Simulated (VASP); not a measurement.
# Cl (Cmce) in VASP: notebook

Runs on Cl. Level: PBE. Tasks: single point.

Everything below comes from runs of VASP 6.6.1. Logs are shortened: lines on timing, memory, paths and dates and some standing lists are left out, and cuts for length are marked.

## (1) The cell of the first run

The structure is orthorhombic, space group Cmce (No. 64). Conventional cell: a = 6.118 Å, b = 4.377 Å, c = 7.985 Å, α = 90.00°, β = 90.00°, γ = 90.00°. Cl (site symmetry m) has 1 Cl at 1.96 Å within 2.6 Å.

## (2) Single point, PBE

Contents of INCAR:

```
PREC = Accurate
ENCUT = 500
EDIFF = 1E-6
ISMEAR = 0
SIGMA = 0.01
LREAL = F
LASPH = T
NELM = 120
ALGO = Normal
ISIF = 2
LWAVE = F
LCHARG = F
GGA = PE
NBANDS = 22
GGA_COMPAT = F
```

Contents of KPOINTS:

```
regular mesh
0
Gamma
  6 6 3
```

Contents of POSCAR:

```
Cl
1.0
    3.0587918585     -2.1883248590      0.0000000000
    3.0587918585      2.1883248590      0.0000000000
    0.0000000000      0.0000000000      7.9849542633
Cl
4
Direct
    0.8700000000      0.1300000000      0.1000000000
    0.6300000000      0.3700000000      0.6000000000
    0.1300000000      0.8700000000      0.9000000000
    0.3700000000      0.6300000000      0.4000000000
```

Potentials or basis: VASP PAW PBE potentials, release 64 (Cl).

Launch:

```console
cat potpaw_PBE.64/Cl/POTCAR > POTCAR
mpirun -np 1 vasp_std > vasp.out
```

OUTCAR:

```text
PREC = Accurate
   ENCUT = 500
   EDIFF = 1E-6
   ISMEAR = 0
   LREAL = F
   LASPH = T
   NELM = 120
   ISIF = 2
   GGA = PE

 ion  position               nearest neighbor table
   1  0.870  0.130  0.100-   3 1.96
   2  0.630  0.370  0.600-   4 1.96
   3  0.130  0.870  0.900-   1 1.96
   4  0.370  0.630  0.400-   2 1.96

  LATTYP: Found a base centered orthorhombic cell.
 ALAT       =     4.3766497180
 B/A-ratio  =     1.3977777778
 C/A-ratio  =     1.8244444444

  Lattice vectors:

 A1 = (  -3.0587918585,  -2.1883248590,   0.0000000000)
 A2 = (   3.0587918585,  -2.1883248590,   0.0000000000)
 A3 = (   0.0000000000,   0.0000000000,   7.9849542633)

Analysis of symmetry for initial positions (statically):
=====================================================================
 Subroutine PRICEL returns:
 Original cell was already a primitive cell.

 Routine SETGRP: Setting up the symmetry group for a
 base centered orthorhombic supercell.

 Subroutine GETGRP returns: Found  8 space group operations
 (whereof  4 operations were pure point group operations)
 out of a pool of  8 trial point group operations.

The static configuration has the point symmetry C_2h.
 The point group associated with its full space group is D_2h.

Analysis of symmetry for dynamics (positions and initial velocities):
=====================================================================
 Subroutine PRICEL returns:
 Original cell was already a primitive cell.

 Routine SETGRP: Setting up the symmetry group for a
 base centered orthorhombic supercell.

 Subroutine GETGRP returns: Found  8 space group operations
 (whereof  4 operations were pure point group operations)
 out of a pool of  8 trial point group operations.

The dynamic configuration has the point symmetry C_2h.
 The point group associated with its full space group is D_2h.

 Subroutine INISYM returns: Found  8 space group operations
 (whereof  4 operations are pure point group operations),
 and found     1 'primitive' translations

----------------------------------------------------------------------------------------

                                     Primitive cell

  volume of cell :     106.8967

  direct lattice vectors                    reciprocal lattice vectors
     3.058791858 -2.188324859  0.000000000     0.163463231 -0.228485272  0.000000000
[... 89 lines left out ...]
   NELM   =    120;   NELMIN=  2; NELMDL= -5     # of ELM steps
   EDIFF  = 0.1E-05   stopping-criterion for ELM
   LREAL  =      F    real-space projection
   EDIFFG = 0.1E-04   stopping-criterion for IOM
   NSW    =      0    number of steps for IOM
   IBRION =     -1    ionic relax: 0-MD 1-quasi-New 2-CG
   NFREE  =      0    steps in history (QN), initial steepest desc. (CG)
   ISIF   =      2    stress and relaxation
   ISYM   =      2    0-nonsym 1-usesym 2-fastsym
   POTIM  = 0.5000    time-step for ionic-motion
   TEBEG  =    0.0;   TEEND  =   0.0 temperature during run
   PSTRESS=    0.0 pullay stress
   NELECT =      28.0000    total number of electrons
   NUPDOWN=      -1.0000    fix difference up-down
   EMIN   =  10.00;   EMAX   =-10.00  energy-range for DOS
   EFERMI =   0.00;   METHOD = LEGACY
   ISMEAR =     0;   SIGMA  =   0.01  broadening in eV -4-tet -1-fermi 0-gaus
   EFERMI_NEDOS =   21; number of points for ismear=-14 and -15
   IALGO  =     38    algorithm
   IMIX   =      4    mixing-type and parameters
     AMIX     =   0.40;   BMIX     =  1.00
     AMIX_MAG =   1.60;   BMIX_MAG =  1.00
  volume/ion in A,a.u.               =      26.72       180.34
  Fermi-wavevector in a.u.,A,eV,Ry     =   1.047465  1.979422 14.928076  1.097183
  Thomas-Fermi vector in A             =   2.182346
   LORBIT       =      0    0 simple, 1 ext, 2 COOP (PROOUT), +10 PAW based schemes
   GGA     = PE    functional components
   LHFCALC =     F    Hartree Fock is set to
   AEXX    =    0.0000 exact exchange contribution
   IVDW    =     0    specifies the selected vdW correction
   LEPSILON=     F    determine dielectric tensor
   LRPA    =     F    only Hartree local field effects (RPA)
 non-spin polarized calculation
 Gauss-broadening in eV      SIGMA  =   0.01
  energy-cutoff  :      500.00
  volume of cell :      106.90
 maximum number of plane-waves:      2728
   NGX = 13   NGY = 13   NGZ = 29

 number of electron      27.9999990 magnetization

 Free energy of the ion-electron system (eV)
  ---------------------------------------------------
  ext. energy  EPLUGINS =         0.00000000
  ---------------------------------------------------
  free energy    TOTEN  =        -7.21789725 eV

  energy without entropy =       -7.21789725  energy(sigma->0) =       -7.21789725

 E-fermi :   0.1782     XC(G=0):  -8.0967

 val. band max:        0.1101492425   @ k =   0.5000   0.5000   0.0000
 cond. band min:       2.9731256287   @ k =   0.1667  -0.0000   0.0000
 fundamental gap:      2.8629763862
 Fermi energy:         0.1781844445

 k-point     1 :       0.0000    0.0000    0.0000
  band No.  band energies     occupation
      1     -17.0546      2.00000
      2     -16.8187      2.00000
      3     -12.5988      2.00000
      4     -11.9067      2.00000
      5      -5.5736      2.00000
      6      -4.5903      2.00000
[... 589 lines left out ...]
     21      10.3158      0.00000
     22      11.2351      0.00000

 [... further k-points ...]

------------------------ aborting loop because EDIFF is reached ----------------------------------------

  FORCE on cell =-STRESS in cart. coord.  units (eV):
  Direction    XX          YY          ZZ          XY          YZ          ZX
  --------------------------------------------------------------------------------------
  -------------------------------------------------------------------------------------
  Total        1.2442540      1.8941891      2.9348367      0.0000000      0.0000000      0.0000000
  in kB       18.6489967     28.3902863     43.9876115      0.0000000      0.0000000      0.0000000
  external PRESSURE =      30.3422982 kB  Pullay stress =       0.0000000 kB

 VOLUME and BASIS-vectors are now :
 -----------------------------------------------------------------------------
  energy-cutoff  :      500.00
  volume of cell :      106.90
      direct lattice vectors                 reciprocal lattice vectors
     3.058791858 -2.188324859  0.000000000     0.163463231 -0.228485272  0.000000000
     3.058791858  2.188324859  0.000000000     0.163463231  0.228485272  0.000000000
     0.000000000  0.000000000  7.984954263     0.000000000  0.000000000  0.125235533

 POSITION                                       TOTAL-FORCE (eV/Angst)
 -----------------------------------------------------------------------------------
      3.05879     -1.61936      0.79850         0.000000      0.439727      0.762585
      3.05879     -0.56896      4.79097         0.000000     -0.439727      0.762585
      3.05879      1.61936      7.18646         0.000000     -0.439727     -0.762585
      3.05879      0.56896      3.19398         0.000000      0.439727     -0.762585
 -----------------------------------------------------------------------------------
    total drift:                               -0.000000      0.000000      0.000000

  FREE ENERGIE OF THE ION-ELECTRON SYSTEM (eV)
  ---------------------------------------------------
  free  energy   TOTEN  =        -7.2178972517 eV

  energy  without entropy=       -7.2178972517  energy(sigma->0) =       -7.21789725
```

It took 73 s on 1 thread of Intel Xeon (Emerald Rapids), shared host; peak memory 0.2 GiB.

What came out:

```
Free energy            : -7.2179 eV
Pressure               : 3.0 GPa
Largest force          : 0.880 eV/Å
Band gap on the k mesh : 2.86 eV (least direct gap 2.92 eV)
```

Forces in eV/Å, atoms in the order of the input:
```
Cl   0.000  0.440  0.763
Cl   0.000 -0.440  0.763
Cl   0.000 -0.440 -0.763
Cl   0.000  0.440 -0.763
```

Stress tensor (GPa, compression positive):
```
1.86 0.00 0.00
0.00 2.84 0.00
0.00 0.00 4.40
```

Levels at points of the mesh, in eV from the valence-band top:
| k point | band 12 | band 13 | band 14 | band 15 | band 16 | band 17 |
| --- | --- | --- | --- | --- | --- | --- |
| (0.00, 0.00, 0.00) | -0.47 | -0.17 | -0.06 | 2.87 | 3.46 | 7.04 |
| (0.50, 0.00, 0.00) | -0.60 | -0.17 | -0.17 | 3.27 | 3.27 | 8.20 |
| (0.50, 0.50, 0.00) | -1.04 | -0.42 | 0.00 | 2.92 | 3.09 | 8.47 |

Caveat: the cell stands under pressure; this functional lacks dispersion, which holds the molecules together, so the pressure and a relaxed volume are unreliable.

## (3) Single point, PBE

This run uses another cell than the first one, of 25.56 Å³/atom.

Contents of INCAR:

```
SYSTEM = Cl
ALGO = Normal
EDIFF = 1E-6
ENCUT = 500
GGA = PE
GGA_COMPAT = .FALSE.
ISIF = 2
ISMEAR = 0
LASPH = .TRUE.
LCHARG = .FALSE.
LREAL = .FALSE.
LWAVE = .FALSE.
NBANDS = 22
NELM = 120
PREC = Accurate
SIGMA = 0.01
```

Contents of KPOINTS:

```
k-points
0
G
  6 6 3
  0 0 0
```

Contents of POSCAR:

```
Cl
1.0
    3.0138030901     -2.1561389357      0.0000000000
    3.0138030901      2.1561389357      0.0000000000
    0.0000000000      0.0000000000      7.8675114053
Cl
4
Direct
    0.8700000000      0.1300000000      0.1000000000
    0.6300000000      0.3700000000      0.6000000000
    0.1300000000      0.8700000000      0.9000000000
    0.3700000000      0.6300000000      0.4000000000
```

Potentials or basis: VASP PAW PBE potentials, release 64 (Cl).

Launch:

```console
cat potpaw_PBE.64/Cl/POTCAR > POTCAR
mpirun -np 1 vasp_std > vasp.out
```

Run time: 30 s. Hardware: 1 thread of Intel Xeon (Emerald Rapids), shared host; peak memory 0.2 GiB.

It converged, with:

```yaml
Free_energy: -7.1006 eV
Pressure: 4.9 GPa
Largest_force: 1.521 eV/Å
Band_gap_on_the_k_mesh: 3.02 eV (least direct gap 3.09 eV)
```

Forces on the atoms (eV/Å):
```
Cl   0.000  0.817  1.283
Cl   0.000 -0.817  1.283
Cl   0.000 -0.817 -1.283
Cl   0.000  0.817 -1.283
```

Stress tensor (GPa, compression positive):
```
2.34 0.00 0.00
0.00 4.77 0.00
0.00 0.00 7.73
```

Levels at points of the mesh, in eV from the valence-band top:
| k point | band 11 | band 12 | band 13 | band 14 | band 15 | band 16 | band 17 | band 18 |
| --- | --- | --- | --- | --- | --- | --- | --- | --- |
| (0.00, 0.00, 0.00) | -0.87 | -0.51 | -0.19 | -0.06 | 3.05 | 3.65 | 7.10 | 7.38 |
| (0.50, 0.00, 0.00) | -0.66 | -0.66 | -0.18 | -0.18 | 3.47 | 3.47 | 8.10 | 8.10 |
| (0.50, 0.50, 0.00) | -1.27 | -1.14 | -0.46 | 0.00 | 3.09 | 3.24 | 8.35 | 8.47 |

Caveat: the stress differs along the axes, from 2 to 8 GPa; this functional lacks dispersion, which holds the molecules together, so the pressure and a relaxed volume are unreliable; forces of over 1 eV/Å act on the atoms, so gaps and moduli don't describe the material at rest.
